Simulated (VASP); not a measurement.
A run of VASP 6.6.1:

Contents of INCAR:

```
SYSTEM = SiO2
PREC = Accurate
ENCUT = 600
EDIFF = 1E-6
ISMEAR = 0
SIGMA = 0.01
LREAL = .False.
LASPH = .True.
NELM = 120
ALGO = Normal
ISIF = 2
LWAVE = .False.
LCHARG = .False.
GGA = PE
NBANDS = 25
GGA_COMPAT = .False.
```

The input KPOINTS:

```
regular mesh
0
Gamma
  4 4 6
  0 0 0
```

POSCAR

```
SiO2
1.0
    4.1755004916      0.0000000000      0.0000000000
    0.0000000000      4.1755004916      0.0000000000
    0.0000000000      0.0000000000      2.6736061130
Si O
2 4
Direct
    0.0000000000      0.0000000000      0.0000000000
    0.5000000000      0.5000000000      0.5000000000
    0.3054652516      0.3054652516      0.0000000000
    0.1945347484      0.8054652516      0.5000000000
    0.6945347484      0.6945347484      0.0000000000
    0.8054652516      0.1945347484      0.5000000000
```

Potentials or basis: VASP PAW PBE potentials, release 64 (Si, O).

Launch:

```console
$ cat potpaw_PBE.64/Si/POTCAR potpaw_PBE.64/O/POTCAR > POTCAR
$ mpirun -np 1 vasp_std > vasp.out
```

Hardware: 1 thread of Intel(R) Xeon(R) Processor (Emerald Rapids), on a shared host.

**Question.** Estimate the wall time of this run.

**Answer.** It took 29 s on 1 thread of Intel(R) Xeon(R) Processor (Emerald Rapids), on a shared host, peak memory 0.18 GiB. Counts: scf iterations 12, k points 24.
